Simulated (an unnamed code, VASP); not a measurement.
**Co: VASP beside the unnamed code**

```xyz
2
Lattice="2.4874 0.0000 0.0000 -1.2437 2.1541 0.0000 0.0000 0.0000 4.0633" Properties=species:S:1:pos:R:3 pbc="T T T"
Co    1.2437    0.7180    1.0559
Co    0.0000    1.4361    3.0074
```

Alike in both runs: task single point; functional LDA; k mesh 12 × 12 × 12; occupations fermi-dirac, width 0.08 eV; collinear spin.

|  | VASP | unnamed code |
| --- | --- | --- |
| version | VASP 6.6.1 | unnamed code |
| potentials or method | VASP PAW LDA potentials, release 64 (Co) | PAW with the unnamed code's default frozen-core files, scalar-relativistic |
| plane-wave cutoff (eV) | 520 | 420 |
| valence electrons in the cell | 18 | 34 |

|  | VASP | unnamed code | unnamed code less VASP |
| --- | --- | --- | --- |
| pressure (GPa) | -18.6 | -17.6 | +1.00 |
| traceless stress, the component that is largest in VASP (GPa) | -1.57 | -1.56 | +0.010 |
| rms of the force components (eV/Å) | 0.240 | 0.240 | +0.0006 |
| net moment per atom (μB) | 1.54 | 1.59 | +0.044 |
| size of the moment on the site where the two differ most (μB) | 1.54 | 1.64 | +0.091 |

LDA's correlation is that of Perdew and Zunger in VASP and of Perdew and Wang (1992) in the unnamed code. Site moments also hang on the region over which each program counts them. Atom by atom the forces differ by 0.001 eV/Å (rms over components). VASP's potentials hold 18 valence electrons a cell and the unnamed code's 34, so a difference there can come from the potentials and not from the codes.

Time and hardware:

|  | VASP | unnamed code |
| --- | --- | --- |
| wall time | not given | 9.7 s |
| run on | 1 core | 2 threads |
| processor | AMD EPYC (Zen 3) | Arm Neoverse V1 |
| launch command | `mpirun -np 1 vasp_std > vasp.out` | `dft run input.yaml --threads 2 --pin off --max-ram 5120MiB --backend cpu --events-out ev --progress --plain --runs-dir out` |

Each run was timed once on a host shared with other jobs, which can slow it. A run may also have computed things that aren't shown. The unnamed code was a development build. These times show the scale of the cost.
